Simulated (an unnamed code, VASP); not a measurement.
**One calculation of Zr2N, two programs**

```
CELL_PARAMETERS angstrom
5.41300 0.00000 0.00000
0.00000 5.41300 0.00000
0.00000 0.00000 3.30779
ATOMIC_POSITIONS crystal
Zr 0.29613 0.29613 0.00000
Zr 0.70387 0.70387 0.00000
Zr 0.79613 0.20387 0.50000
Zr 0.20387 0.79613 0.50000
N 0.00000 0.00000 0.00000
N 0.50000 0.50000 0.50000
```

Alike in both runs: task relaxation of cell and atoms; functional PBEsol; k mesh 2 × 2 × 4; occupations gaussian, width 0.1 eV; no spin polarisation.

```csv
,VASP,unnamed code
version,VASP 6.6.1,unnamed code
potentials or method,"VASP PAW PBE potentials, release 64 (Zr_sv, N)","scalar-relativistic, plane waves, PAW"
plane-wave cutoff (eV),600,420
valence electrons in the cell,58,58
```

The unnamed code gave:

```
gap on the k mesh at the Fermi level, each at its own relaxed structure (eV)  : none
relaxed volume (Å³/atom)                                                      : 15.66
relaxed length of the cell vector where the two differ most in proportion (Å) : 3.277
```

Problem. Which values does VASP return?

Solution. gap on the k mesh at the Fermi level, each at its own relaxed structure (eV): none; relaxed volume (Å³/atom): 15.68; relaxed length of the cell vector where the two differ most in proportion (Å): 3.279.

VASP's potentials were made for PBE, not for PBEsol. A gap of «none» marks a metal or a gap that the smearing closes.

The k mesh is coarse, so the values compare programs but aren't converged.

Cost of the runs:

- unnamed code: 14 s of wall time on 1 thread of an Arm Neoverse V1, started by `dft run input.yaml --threads 1 --pin off --max-ram 2560MiB --backend cpu --events-out ev --progress --plain --runs-dir out`.

Each run was timed once on a host shared with other jobs, which can slow it. The unnamed code's time covers its whole relaxation, of 6 steps. The unnamed code was a development build. These times show the scale of the cost.
